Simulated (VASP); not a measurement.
CaB107N108 (a cell with a defect): single point with PBE

System: CaB107N108 (a cell with a defect).

```
CELL_PARAMETERS angstrom
10.87233 0.00000 0.00000
0.00000 0.00000 -10.87233
0.00000 10.87233 0.00000
ATOMIC_POSITIONS crystal
B 0.00016 0.00010 0.00022
B 0.00016 0.16661 0.16672
B 0.16666 0.00010 0.16672
B 0.16696 0.16690 0.99992
B 0.00016 0.00010 0.33322
B 0.99973 0.16638 0.49974
B 0.16643 0.99968 0.49974
B 0.16628 0.16622 0.33284
B 0.00016 0.00010 0.66672
B 0.00059 0.16638 0.83370
B 0.16643 0.00053 0.83370
B 0.16475 0.16469 0.66624
B 0.00059 0.33313 0.00045
B 0.00016 0.50010 0.16672
B 0.16643 0.33313 0.16629
B 0.16475 0.50058 0.00213
B 0.99973 0.33313 0.33299
B 0.00016 0.50010 0.49981
B 0.16476 0.33204 0.49865
B 0.16475 0.49962 0.33131
B 0.00016 0.33319 0.66672
B 0.00016 0.50010 0.83363
B 0.16709 0.33375 0.83307
B 0.16679 0.50010 0.66672
B 0.99973 0.66708 0.00045
B 0.00016 0.83360 0.16672
B 0.16643 0.66708 0.16715
B 0.16628 0.83399 0.00060
B 0.00059 0.66708 0.33299
B 0.00059 0.83383 0.49974
B 0.16708 0.66646 0.50037
B 0.16696 0.83331 0.33352
B 0.00016 0.66702 0.66672
B 0.99973 0.83383 0.83370
B 0.16475 0.66817 0.83479
B 0.16475 0.83552 0.66720
B 0.33318 0.00053 0.00045
B 0.33318 0.16638 0.16629
B 0.50016 0.00010 0.16672
B 0.50064 0.16469 0.00213
B 0.33318 0.99968 0.33299
B 0.33209 0.16470 0.49865
B 0.50016 0.00010 0.49981
B 0.49968 0.16469 0.33131
B 0.33325 0.00010 0.66672
B 0.33381 0.16703 0.83307
B 0.50016 0.00011 0.83363
B 0.50016 0.16674 0.66672
B 0.33381 0.33375 0.99979
B 0.33325 0.50010 0.16672
B 0.50016 0.33319 0.16672
B 0.50016 0.50010 0.00009
B 0.33209 0.33204 0.33131
B 0.32914 0.49518 0.49569
B 0.49524 0.32909 0.49569
B 0.50016 0.50010 0.33335
B 0.32913 0.32907 0.66180
B 0.32913 0.50503 0.83774
B 0.50509 0.32907 0.83775
B 0.33209 0.66817 0.00212
B 0.33318 0.83383 0.16715
B 0.50016 0.66702 0.16672
B 0.49968 0.83552 0.00213
B 0.33381 0.66646 0.33365
B 0.33381 0.83318 0.50037
B 0.50509 0.67113 0.49570
B 0.50064 0.83552 0.33131
B 0.32913 0.67113 0.67165
B 0.33209 0.83551 0.83479
B 0.49524 0.67114 0.83775
B 0.50016 0.83347 0.66672
B 0.66714 0.99968 0.00045
B 0.66713 0.16638 0.16715
B 0.83365 0.00010 0.16672
B 0.83404 0.16622 0.00060
B 0.66713 0.00053 0.33299
B 0.66651 0.16703 0.50037
B 0.83389 0.00053 0.49974
B 0.83336 0.16690 0.33352
B 0.66707 0.00010 0.66672
B 0.66823 0.16470 0.83479
B 0.83389 0.99968 0.83370
B 0.83557 0.16469 0.66720
B 0.66823 0.33204 0.00213
B 0.66707 0.50010 0.16672
B 0.83389 0.33313 0.16715
B 0.83557 0.49962 0.00214
B 0.66651 0.33375 0.33364
B 0.67119 0.50503 0.49568
B 0.83324 0.33375 0.50037
B 0.83557 0.50058 0.33130
B 0.67118 0.32908 0.67164
B 0.67119 0.49518 0.83775
B 0.83556 0.33203 0.83479
B 0.83352 0.50010 0.66672
B 0.66651 0.66646 0.99980
B 0.66714 0.83383 0.16629
B 0.83389 0.66708 0.16629
B 0.83336 0.83331 0.99992
B 0.66823 0.66817 0.33131
B 0.66823 0.83551 0.49865
B 0.83556 0.66817 0.49865
B 0.83404 0.83399 0.33284
B 0.67118 0.67113 0.66180
B 0.66651 0.83318 0.83307
B 0.83323 0.66646 0.83307
B 0.83557 0.83552 0.66624
N 0.08322 0.08317 0.24978
N 0.08354 0.24976 0.08334
N 0.24982 0.08349 0.08334
N 0.24920 0.24914 0.24890
N 0.08231 0.08225 0.58312
N 0.08234 0.24914 0.41576
N 0.24920 0.08228 0.41576
N 0.24479 0.24474 0.58262
N 0.08354 0.08349 0.91706
N 0.08315 0.24964 0.75023
N 0.24969 0.08309 0.75023
N 0.25031 0.25026 0.91657
N 0.08231 0.41651 0.24887
N 0.08231 0.58370 0.08457
N 0.24969 0.41659 0.08373
N 0.24969 0.58362 0.24971
N 0.08305 0.41641 0.58303
N 0.08315 0.58362 0.41625
N 0.24479 0.41601 0.41135
N 0.24974 0.58291 0.58392
N 0.08315 0.41659 0.91719
N 0.08305 0.58380 0.75041
N 0.24974 0.41730 0.74952
N 0.24479 0.58420 0.92208
N 0.08354 0.75045 0.25010
N 0.08322 0.91704 0.08366
N 0.24920 0.75106 0.08454
N 0.24982 0.91672 0.25011
N 0.08315 0.75057 0.58321
N 0.08354 0.91672 0.41638
N 0.25031 0.74995 0.41687
N 0.24969 0.91712 0.58321
N 0.08234 0.75106 0.91768
N 0.08231 0.91796 0.75032
N 0.24479 0.75547 0.75082
N 0.24920 0.91792 0.91768
N 0.41656 0.08225 0.24887
N 0.41664 0.24964 0.08373
N 0.58376 0.08225 0.08458
N 0.58367 0.24964 0.24971
N 0.41647 0.08300 0.58303
N 0.41607 0.24474 0.41135
N 0.58367 0.08309 0.41625
N 0.58297 0.24969 0.58392
N 0.41664 0.08309 0.91719
N 0.41736 0.24969 0.74952
N 0.58385 0.08300 0.75041
N 0.58426 0.24473 0.92209
N 0.41647 0.41641 0.24961
N 0.41647 0.58380 0.08382
N 0.58385 0.41641 0.08382
N 0.58385 0.58380 0.24962
N 0.39556 0.39551 0.56213
N 0.41735 0.58291 0.41630
N 0.58297 0.41730 0.41630
N 0.60477 0.60469 0.56212
N 0.41736 0.41730 0.91714
N 0.39557 0.60470 0.77132
N 0.60476 0.39550 0.77132
N 0.58297 0.58291 0.91714
N 0.41664 0.75057 0.24971
N 0.41656 0.91796 0.08457
N 0.58367 0.75057 0.08373
N 0.58376 0.91796 0.24887
N 0.41736 0.75052 0.58392
N 0.41664 0.91712 0.41625
N 0.58425 0.75547 0.41135
N 0.58385 0.91721 0.58303
N 0.41607 0.75547 0.92209
N 0.41647 0.91721 0.75041
N 0.58296 0.75052 0.74952
N 0.58367 0.91712 0.91719
N 0.75050 0.08349 0.25010
N 0.75112 0.24914 0.08454
N 0.91710 0.08317 0.08366
N 0.91678 0.24976 0.25010
N 0.75063 0.08309 0.58321
N 0.75001 0.25026 0.41687
N 0.91678 0.08349 0.41638
N 0.91717 0.24964 0.58321
N 0.75112 0.08228 0.91768
N 0.75553 0.24474 0.75081
N 0.91801 0.08225 0.75032
N 0.91798 0.24914 0.91768
N 0.75063 0.41659 0.24971
N 0.75063 0.58362 0.08373
N 0.91801 0.41651 0.08458
N 0.91801 0.58370 0.24887
N 0.75058 0.41730 0.58391
N 0.75553 0.58420 0.41135
N 0.91717 0.41659 0.41625
N 0.91726 0.58380 0.58303
N 0.75553 0.41601 0.92209
N 0.75058 0.58291 0.74953
N 0.91726 0.41641 0.75041
N 0.91717 0.58362 0.91719
N 0.75112 0.75106 0.24890
N 0.75050 0.91672 0.08334
N 0.91678 0.75045 0.08334
N 0.91710 0.91704 0.24978
N 0.75552 0.75547 0.58263
N 0.75112 0.91792 0.41576
N 0.91798 0.75106 0.41576
N 0.91801 0.91796 0.58312
N 0.75001 0.74995 0.91657
N 0.75063 0.91712 0.75023
N 0.91717 0.75057 0.75023
N 0.91678 0.91672 0.91706
Ca 0.50017 0.50010 0.66673
```

```yaml
Program: VASP 6.6.1
Task: single point
Functional: PBE
Potentials_or_basis: VASP PAW PBE potentials, release 64 (B, N, Ca_sv)
Cutoff: 520 eV
k_mesh: 1 × 1 × 1, shifted
Occupations: fermi-dirac, width 0.01 eV
Spin: no spin polarisation
Dipole_correction: no
Charge: -1
Further_INCAR_settings: LREAL = Auto; ALGO = Normal; EDIFF = 1e-06; NBANDS = 550; ISYM = -1; NELECT = 872.0
```

```json
{"Largest force": "0.102 eV/Å"}
```

Levels at points of the mesh, in eV from the Fermi level:
```
           k point  band 432  band 433  band 434  band 435  band 436  band 437  band 438  band 439  band 440  band 441
(0.25, 0.25, 0.25)     -1.29     -0.64     -0.32     -0.26     -0.26      3.93      3.93      3.94      4.57      4.58
```

Run time: 16 min on 4 MPI ranks on Intel(R) Xeon(R) Platinum 8259CL CPU @ 2.50GHz (Skylake/Cascade Lake) (shared host), peak memory 0.61 GiB a rank.

Caveat: the cell carries a net charge on a neutralising background, which shifts energy and pressure; the cell is charged against a uniform background, so pressure and absolute levels hang on convention.
